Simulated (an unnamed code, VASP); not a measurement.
## Two plane-wave programs on ZrB

```
CELL_PARAMETERS angstrom
0.01744 2.32500 2.32500
2.34244 0.00000 2.34244
2.32500 2.32500 0.01744
ATOMIC_POSITIONS crystal
Zr 0.00000 0.00000 0.00000
B 0.50000 0.50000 0.50000
```

Change from the starting cell: strain +0.0150 x Voigt [0, 0, 0, 0, 1, 0], atoms carried along.

Alike in both runs: task single point; functional r2SCAN; k mesh 18 × 18 × 18; occupations gaussian, width 0.15 eV; no spin polarisation.

|  | VASP | unnamed code |
| --- | --- | --- |
| version | VASP 6.6.1 | unnamed code |
| potentials or method | VASP PAW PBE potentials, release 64 (Zr_sv, B) | scalar-relativistic, plane waves, PAW |
| plane-wave cutoff (eV) | 520 | 500 |
| valence electrons in the cell | 15 | 15 |

The unnamed code gave:

- gap on the k mesh at the Fermi level (eV): none
- pressure (GPa): 36.7
- traceless stress, the component that is largest in VASP (GPa): -0.94

Q: Which values does VASP return?

A: gap on the k mesh at the Fermi level (eV): none; pressure (GPa): 36.8; traceless stress, the component that is largest in VASP (GPa): -0.94.

VASP's potentials were made for PBE, not for r2SCAN. A gap of «none» marks a metal or a gap that the smearing closes. Both programs put the cell under a high pressure, so it lies far from rest at this level.
